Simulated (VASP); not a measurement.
# Eu (Cmcm) in VASP: a series of runs

Runs on Eu. Level: LDA. Tasks: single point.

All numbers are computed with VASP 6.6.1; they aren't measurements. Logs are shortened: lines on timing, memory, paths and dates and some standing lists are left out, and cuts for length are marked.

**1. The cell of the first run**

It takes space group Cmcm (No. 63, orthorhombic). The conventional cell has a = 3.478 Å, b = 6.059 Å, c = 5.521 Å, α = 90.00°, β = 90.00°, γ = 90.00°. Eu (site symmetry m2m) has 12 Eu at 3.40 to 3.49 Å within 4.5 Å.

**2. Single point, LDA, collinear spin, ferromagnetic start (29.08 Å³/atom)**

INCAR reads:

```
PREC = Accurate ; ENCUT = 520
EDIFF = 1E-7 ; ISMEAR = -1
SIGMA = 0.08 ; LREAL = False
LASPH = True ; NELM = 150
ALGO = Normal ; ISIF = 2
LWAVE = False ; LCHARG = False
ISPIN = 2 ; MAGMOM = 7 7
LORBIT = 11 ; LMAXMIX = 6
GGA = CA ; NBANDS = 28
```

KPOINTS reads:

```
regular mesh
0
Gamma
  10 10 5
```

POSCAR reads:

```
Eu
1.0
    1.7387634694     -3.0296394857      0.0000000000
    1.7387634694      3.0296394857      0.0000000000
    0.0000000000      0.0000000000      5.5206078673
Eu
2
Direct
    0.8368671400      0.1631328600      0.7500000000
    0.1631328600      0.8368671400      0.2500000000
```

Potentials or basis: VASP PAW PBE potentials, release 64 (Eu).

Launch:

```console
> cat potpaw_PBE.64/Eu/POTCAR > POTCAR
> mpirun -np 1 vasp_std > vasp.out
```

OUTCAR:

```text
PREC = Accurate
   ENCUT = 520
   EDIFF = 1E-7
   ISMEAR = -1
   LREAL = False
   LASPH = True
   NELM = 150
   ISIF = 2
   ISPIN = 2
   LORBIT = 11
   GGA = CA

 ion  position               nearest neighbor table
   1  0.837  0.163  0.750-   2 3.40   2 3.40   2 3.43   2 3.43   2 3.43   2 3.43
   2  0.163  0.837  0.250-   1 3.40   1 3.40   1 3.43   1 3.43   1 3.43   1 3.43

  LATTYP: Found a base centered orthorhombic cell.
 ALAT       =     3.4775269388
 B/A-ratio  =     1.7424103617
 C/A-ratio  =     1.5875097345

  Lattice vectors:

 A1 = (   1.7387634694,  -3.0296394857,   0.0000000000)
 A2 = (   1.7387634694,   3.0296394857,   0.0000000000)
 A3 = (   0.0000000000,   0.0000000000,   5.5206078673)

Analysis of symmetry for initial positions (statically):
=====================================================================
 Subroutine PRICEL returns:
 Original cell was already a primitive cell.

 Routine SETGRP: Setting up the symmetry group for a
 base centered orthorhombic supercell.

 Subroutine GETGRP returns: Found  8 space group operations
 (whereof  4 operations were pure point group operations)
 out of a pool of  8 trial point group operations.

The static configuration has the point symmetry C_2h.
 The point group associated with its full space group is D_2h.

Analysis of symmetry for dynamics (positions and initial velocities):
=====================================================================
 Subroutine PRICEL returns:
 Original cell was already a primitive cell.

 Routine SETGRP: Setting up the symmetry group for a
 base centered orthorhombic supercell.

 Subroutine GETGRP returns: Found  8 space group operations
 (whereof  4 operations were pure point group operations)
 out of a pool of  8 trial point group operations.

The dynamic configuration has the point symmetry C_2h.
 The point group associated with its full space group is D_2h.

Analysis of structural, dynamic, and magnetic symmetry:
=====================================================================
 Subroutine PRICEL returns:
 Original cell was already a primitive cell.

 Routine SETGRP: Setting up the symmetry group for a
 base centered orthorhombic supercell.

 Subroutine GETGRP returns: Found  8 space group operations
 (whereof  4 operations were pure point group operations)
 out of a pool of  8 trial point group operations.

The overall configuration has the point symmetry C_2h.
 The point group associated with its full space group is D_2h.

 Subroutine INISYM returns: Found  8 space group operations
 (whereof  4 operations are pure point group operations),
 and found     1 'primitive' translations

----------------------------------------------------------------------------------------

                                     Primitive cell

  volume of cell :      58.1632

  direct lattice vectors                    reciprocal lattice vectors
     1.738763469 -3.029639486  0.000000000     0.287560677 -0.165036138  0.000000000
     1.738763469  3.029639486  0.000000000     0.287560677  0.165036138  0.000000000
     0.000000000  0.000000000  5.520607867     0.000000000  0.000000000  0.181139473

  length of vectors
     3.493138104  3.493138104  5.520607867     0.331554022  0.331554022  0.181139473

  position of ions in fractional coordinates (direct lattice)
     0.836867140  0.163132860  0.750000000
     0.163132860  0.836867140  0.250000000

  ion indices of the primitive-cell ions
   primitive index   ion index
                 1           1
                 2           2

----------------------------------------------------------------------------------------

 KPOINTS: regular mesh

Automatic generation of k-mesh.
 Grid dimensions read from file:
 generate k-points for:   10   10    5

 Generating k-lattice:

  Cartesian coordinates                     Fractional coordinates (reciprocal lattice)
     0.028756068 -0.016503614  0.000000000     0.100000000  0.000000000  0.000000000
     0.028756068  0.016503614  0.000000000     0.000000000  0.100000000  0.000000000
     0.000000000  0.000000000  0.036227895     0.000000000  0.000000000  0.200000000

  Length of vectors
     0.033155402  0.033155402  0.036227895

  Shift w.r.t. Gamma in fractional coordinates (k-lattice)
     0.000000000  0.000000000  0.000000000

 Subroutine IBZKPT returns following result:
 ===========================================

 Found     93 irreducible k-points:

 Following reciprocal coordinates:
            Coordinates               Weight
  0.000000  0.000000  0.000000      1.000000
  0.100000 -0.000000  0.000000      4.000000
  0.200000 -0.000000  0.000000      4.000000
  0.300000  0.000000  0.000000      4.000000
  0.400000  0.000000  0.000000      4.000000
  0.500000 -0.000000  0.000000      2.000000
[... 16 lines left out ...]
  0.300000  0.300000  0.000000      2.000000
  0.400000  0.300000  0.000000      4.000000
 [... further k-points ...]
   k-points           NKPTS =     93   k-points in BZ     NKDIM =     93   number of bands    NBANDS=     28
   number of dos      NEDOS =    301   number of ions     NIONS =      2
   total plane-waves  NPLWV =  32928
   dimension x,y,z NGX =    28 NGY =   28 NGZ =   42
   dimension x,y,z NGXF=    56 NGYF=   56 NGZF=   84
   ions per type =               2
   NGX,Y,Z   is equivalent  to a cutoff of  13.33, 13.33, 12.65 a.u.
   NGXF,Y,Z  is equivalent  to a cutoff of  26.65, 26.65, 25.30 a.u.
 SYSTEM =  unknown system
   PREC   = accura    normal or accurate (medium, high low for compatibility)
   ISTART =      0    job   : 0-new  1-cont  2-samecut
   ICHARG =      2    charge: 1-file 2-atom 10-const
   ISPIN  =      2    spin polarized calculation?
   LNONCOLLINEAR =      F non collinear calculations
   LSORBIT =      F    spin-orbit coupling
   LASPH  =      T    aspherical Exc in radial PAW
   ENCUT  =  520.0 eV  38.22 Ry    6.18 a.u.   6.49  6.49 10.26*2*pi/ulx,y,z
   NELM   =    150;   NELMIN=  2; NELMDL= -5     # of ELM steps
   EDIFF  = 0.1E-06   stopping-criterion for ELM
   LREAL  =      F    real-space projection
   EDIFFG = 0.1E-05   stopping-criterion for IOM
   NSW    =      0    number of steps for IOM
   IBRION =     -1    ionic relax: 0-MD 1-quasi-New 2-CG
   NFREE  =      0    steps in history (QN), initial steepest desc. (CG)
   ISIF   =      2    stress and relaxation
   ISYM   =      2    0-nonsym 1-usesym 2-fastsym
   POTIM  = 0.5000    time-step for ionic-motion
   TEBEG  =    0.0;   TEEND  =   0.0 temperature during run
   PSTRESS=    0.0 pullay stress
   NELECT =      34.0000    total number of electrons
   NUPDOWN=      -1.0000    fix difference up-down
   EMIN   =  10.00;   EMAX   =-10.00  energy-range for DOS
   EFERMI =   0.00;   METHOD = LEGACY
   ISMEAR =    -1;   SIGMA  =   0.08  broadening in eV -4-tet -1-fermi 0-gaus
   EFERMI_NEDOS =   21; number of points for ismear=-14 and -15
   IALGO  =     38    algorithm
   IMIX   =      4    mixing-type and parameters
     AMIX     =   0.40;   BMIX     =  1.00
     AMIX_MAG =   1.60;   BMIX_MAG =  1.00
  volume/ion in A,a.u.               =      29.08       196.25
  Fermi-wavevector in a.u.,A,eV,Ry     =   1.368837  2.586727 25.493431  1.873714
  Thomas-Fermi vector in A             =   2.494766
   LORBIT       =     11    0 simple, 1 ext, 2 COOP (PROOUT), +10 PAW based schemes
   GGA     = CA    functional components
   LHFCALC =     F    Hartree Fock is set to
   AEXX    =    0.0000 exact exchange contribution
   IVDW    =     0    specifies the selected vdW correction
   LEPSILON=     F    determine dielectric tensor
   LRPA    =     F    only Hartree local field effects (RPA)
 spin polarized calculation
  energy-cutoff  :      520.00
  volume of cell :       58.16
 maximum number of plane-waves:      1586
 NGX is ok and might be reduce to    28

 number of electron      33.9999998 magnetization      14.3762571

 Free energy of the ion-electron system (eV)
  ---------------------------------------------------
  ext. energy  EPLUGINS =         0.00000000
  ---------------------------------------------------
  free energy    TOTEN  =       -22.78202037 eV

  energy without entropy =      -22.70095760  energy(sigma->0) =      -22.74148898

 E-fermi :   3.3446     XC(G=0): -10.7591

 val. band max:        3.3378840052   @ k =  -0.4000   0.2000   0.0000
 cond. band min:       3.3554514720   @ k =   0.4000   0.1000   0.2000
 fundamental gap:      0.0175674667
 Fermi energy:         3.3445858355

 spin component 1

 k-point     1 :       0.0000    0.0000    0.0000
  band No.  band energies     occupation
      1     -37.8389      1.00000
      2     -37.6589      1.00000
      3     -17.4732      1.00000
      4     -16.2793      1.00000
      5     -16.2491      1.00000
      6     -16.0602      1.00000
[... 20 lines left out ...]
     27       5.6400      0.00000
     28       6.1707      0.00000

 k-point     2 :       0.1000   -0.0000    0.0000
  band No.  band energies     occupation
      1     -37.8263      1.00000
      2     -37.6538      1.00000
      3     -17.4311      1.00000
      4     -16.3591      1.00000
      5     -16.3015      1.00000
      6     -16.1629      1.00000
[... 20 lines left out ...]
     27       5.6157      0.00000
     28       5.9297      0.00000

 k-point     3 :       0.2000   -0.0000    0.0000
  band No.  band energies     occupation
      1     -37.7921      1.00000
      2     -37.6413      1.00000
      3     -17.3124      1.00000
      4     -16.6165      1.00000
      5     -16.4177      1.00000
      6     -16.3828      1.00000
[... 616 lines left out ...]
      3     -17.0909      1.00000
      4     -16.9054      1.00000
      5     -16.7959      1.00000
      6     -16.7184      1.00000
[... 20 lines left out ...]
     27       4.7485      0.00000
     28       5.1938      0.00000

 k-point    24 :       0.4000    0.3000    0.0000
  band No.  band energies     occupation
      1     -37.6562      1.00000
      2     -37.6352      1.00000
      3     -17.0835      1.00000
      4     -16.9007      1.00000
      5     -16.7991      1.00000
      6     -16.6918      1.00000
[... 20 lines left out ...]
     27       4.8030      0.00000
     28       5.1082      0.00000

 [... further k-points ...]

 spin component 2

 k-point     1 :       0.0000    0.0000    0.0000
  band No.  band energies     occupation
      1     -35.0582      1.00000
      2     -34.8416      1.00000
      3     -15.4885      1.00000
      4     -14.0934      1.00000
      5     -14.0594      1.00000
      6     -13.8431      1.00000
[... 20 lines left out ...]
     27       7.6437      0.00000
     28       7.7594      0.00000

 k-point     2 :       0.1000   -0.0000    0.0000
  band No.  band energies     occupation
      1     -35.0429      1.00000
      2     -34.8354      1.00000
      3     -15.4397      1.00000
      4     -14.1909      1.00000
      5     -14.1209      1.00000
      6     -13.9669      1.00000
[... 20 lines left out ...]
     27       7.6773      0.00000
     28       7.7843      0.00000

 k-point     3 :       0.2000   -0.0000    0.0000
  band No.  band energies     occupation
      1     -35.0016      1.00000
      2     -34.8200      1.00000
      3     -15.3019      1.00000
      4     -14.4997      1.00000
      5     -14.2699      1.00000
      6     -14.2170      1.00000
[... 616 lines left out ...]
      3     -15.0616      1.00000
      4     -14.8373      1.00000
      5     -14.7084      1.00000
      6     -14.6070      1.00000
[... 20 lines left out ...]
     27       7.4466      0.00000
     28       7.5391      0.00000

 k-point    24 :       0.4000    0.3000    0.0000
  band No.  band energies     occupation
      1     -34.8372      1.00000
      2     -34.8119      1.00000
      3     -15.0526      1.00000
      4     -14.8316      1.00000
      5     -14.7131      1.00000
      6     -14.5774      1.00000
[... 20 lines left out ...]
     27       7.4263      0.00000
     28       7.5439      0.00000

 [... further k-points ...]

------------------------ aborting loop because EDIFF is reached ----------------------------------------

  FORCE on cell =-STRESS in cart. coord.  units (eV):
  Direction    XX          YY          ZZ          XY          YZ          ZX
  --------------------------------------------------------------------------------------
  -------------------------------------------------------------------------------------
  Total        1.2373527      1.2762519      1.4868368      0.0000000     -0.0000000      0.0000000
  in kB       34.0844053     35.1559329     40.9567541      0.0000000     -0.0000000      0.0000000
  external PRESSURE =      36.7323641 kB  Pullay stress =       0.0000000 kB

 VOLUME and BASIS-vectors are now :
 -----------------------------------------------------------------------------
  energy-cutoff  :      520.00
  volume of cell :       58.16
      direct lattice vectors                 reciprocal lattice vectors
     1.738763469 -3.029639486  0.000000000     0.287560677 -0.165036138  0.000000000
     1.738763469  3.029639486  0.000000000     0.287560677  0.165036138  0.000000000
     0.000000000  0.000000000  5.520607867     0.000000000  0.000000000  0.181139473

 POSITION                                       TOTAL-FORCE (eV/Angst)
 -----------------------------------------------------------------------------------
      1.73876     -2.04117      4.14046         0.000000      0.022111      0.000000
      1.73876      2.04117      1.38015         0.000000     -0.022111     -0.000000
 -----------------------------------------------------------------------------------
    total drift:                               -0.000000     -0.000000     -0.000000

  FREE ENERGIE OF THE ION-ELECTRON SYSTEM (eV)
  ---------------------------------------------------
  free  energy   TOTEN  =       -22.7820203662 eV

  energy  without entropy=      -22.7009576010  energy(sigma->0) =      -22.74148898

 total charge

# of ion       s       p       d       f       tot
--------------------------------------------------
    1        2.103   5.621   0.547   6.526  14.798
    2        2.103   5.621   0.547   6.526  14.798
--------------------------------------------------
tot          4.207  11.243   1.094  13.053  29.596

 magnetization (x)

# of ion       s       p       d       f       tot
--------------------------------------------------
    1        0.008  -0.055   0.190   6.512   6.655
    2        0.008  -0.055   0.190   6.512   6.655
--------------------------------------------------
tot          0.016  -0.110   0.380  13.024  13.310
```

Wall time 5.6 min (1 thread of AMD EPYC 9R14 (Zen 4), shared host); peak memory 0.31 GiB.

Results:

```yaml
Free_energy: -22.7820 eV
Pressure: 3.7 GPa
Largest_force: 0.022 eV/Å
Net_moment: 14.38 μB per cell
Site_moments: Eu +6.66 μB
Valence_electrons_inside_the_program's_atomic_spheres: Eu 14.80
```

Forces in eV/Å, atoms in the order of the input:
```
Eu   0.000  0.022  0.000
Eu   0.000 -0.022  0.000
```

Caveat: the cell stands under pressure; the PAW data sets were made with another functional, which shifts forces and pressure a little; spin-orbit coupling is left out, which moves the levels of the heavy elements; semilocal functionals describe open f shells poorly, which spoils levels, moments and volumes. The state reached can hang on the start; a lower one may exist.

**3. Single point, LDA, collinear spin, ferromagnetic start (29.08 Å³/atom)**

INCAR reads:

```
SYSTEM = Eu
ALGO = Normal
EDIFF = 1E-6
ENCUT = 520
GGA = CA
ISIF = 2
ISMEAR = -1
ISPIN = 2
LASPH = .True.
LCHARG = .False.
LMAXMIX = 6
LORBIT = 11
LREAL = .False.
LWAVE = .False.
MAGMOM = 7 7
NBANDS = 28
NELM = 150
PREC = Accurate
SIGMA = 0.08
```

KPOINTS reads:

```
k-points
0
Gamma
  10 10 5
  0 0 0
```

POSCAR is that of step 2.

Potentials or basis: VASP PAW PBE potentials, release 64 (Eu).

Launch:

```console
> cat potpaw_PBE.64/Eu/POTCAR > POTCAR
> mpirun -np 1 vasp_std > vasp.out
```

OUTCAR:

```text
SYSTEM = Eu
   EDIFF = 1E-6
   ENCUT = 520
   GGA = CA
   ISIF = 2
   ISMEAR = -1
   ISPIN = 2
   LASPH = .True.
   LORBIT = 11
   LREAL = .False.
   NELM = 150
   PREC = Accurate

 ion  position               nearest neighbor table
   1  0.837  0.163  0.750-   2 3.40   2 3.40   2 3.43   2 3.43   2 3.43   2 3.43
   2  0.163  0.837  0.250-   1 3.40   1 3.40   1 3.43   1 3.43   1 3.43   1 3.43

  LATTYP: Found a base centered orthorhombic cell.
 ALAT       =     3.4775269388
 B/A-ratio  =     1.7424103617
 C/A-ratio  =     1.5875097345

  Lattice vectors:

 A1 = (   1.7387634694,  -3.0296394857,   0.0000000000)
 A2 = (   1.7387634694,   3.0296394857,   0.0000000000)
 A3 = (   0.0000000000,   0.0000000000,   5.5206078673)

Analysis of symmetry for initial positions (statically):
=====================================================================
 Subroutine PRICEL returns:
[... 950 lines left out ...]
      4     -14.0936      1.00000
      5     -14.0596      1.00000
      6     -13.8432      1.00000
[... 733 lines left out ...]
     27       7.4263      0.00000
     28       7.5438      0.00000

 [... further k-points ...]

------------------------ aborting loop because EDIFF is reached ----------------------------------------

  FORCE on cell =-STRESS in cart. coord.  units (eV):
  Direction    XX          YY          ZZ          XY          YZ          ZX
  --------------------------------------------------------------------------------------
  -------------------------------------------------------------------------------------
  Total        1.2504069      1.2893150      1.5003083      0.0000000     -0.0000000      0.0000000
  in kB       34.4440019     35.5157736     41.3278440      0.0000000     -0.0000000      0.0000000
  external PRESSURE =      37.0958731 kB  Pullay stress =       0.0000000 kB

 VOLUME and BASIS-vectors are now :
 -----------------------------------------------------------------------------
  energy-cutoff  :      520.00
  volume of cell :       58.16
      direct lattice vectors                 reciprocal lattice vectors
     1.738763469 -3.029639486  0.000000000     0.287560677 -0.165036138  0.000000000
     1.738763469  3.029639486  0.000000000     0.287560677  0.165036138  0.000000000
     0.000000000  0.000000000  5.520607867     0.000000000  0.000000000  0.181139473

 POSITION                                       TOTAL-FORCE (eV/Angst)
 -----------------------------------------------------------------------------------
      1.73876     -2.04117      4.14046         0.000000      0.022114      0.000000
      1.73876      2.04117      1.38015         0.000000     -0.022114     -0.000000
 -----------------------------------------------------------------------------------
    total drift:                               -0.000000     -0.000000     -0.000000

  FREE ENERGIE OF THE ION-ELECTRON SYSTEM (eV)
  ---------------------------------------------------
  free  energy   TOTEN  =       -22.7820201581 eV

  energy  without entropy=      -22.7009468658  energy(sigma->0) =      -22.74148351

 total charge

# of ion       s       p       d       f       tot
--------------------------------------------------
    1        2.103   5.621   0.547   6.526  14.798
    2        2.103   5.621   0.547   6.526  14.798
--------------------------------------------------
tot          4.207  11.243   1.094  13.053  29.596

 magnetization (x)

# of ion       s       p       d       f       tot
--------------------------------------------------
    1        0.008  -0.055   0.190   6.512   6.655
    2        0.008  -0.055   0.190   6.512   6.655
--------------------------------------------------
tot          0.016  -0.110   0.380  13.024  13.310
```

It took 6.7 min on 1 thread of AMD EPYC 9R14 (Zen 4), shared host; peak memory 0.29 GiB.

Results:

| Quantity | Value |
| --- | --- |
| Free energy | -22.7820 eV |
| Pressure | 3.7 GPa |
| Largest force | 0.022 eV/Å |
| Net moment | 14.38 μB per cell |
| Site moments | Eu +6.66 μB |
| Valence electrons inside the program's atomic spheres | Eu 14.80 |

Forces in eV/Å, atoms in the order of the input:
```
Eu   0.000  0.022  0.000
Eu   0.000 -0.022  0.000
```

Stress tensor (GPa, compression positive):
```
3.44 0.00 0.00
0.00 3.55 0.00
0.00 0.00 4.13
```

Caveat: the cell stands under pressure; the PAW data sets were made with another functional, which shifts forces and pressure a little; spin-orbit coupling is left out, which moves the levels of the heavy elements; semilocal functionals describe open f shells poorly, which spoils levels, moments and volumes. The state reached can hang on the start; a lower one may exist.

(Continued in part 2 of 2.)
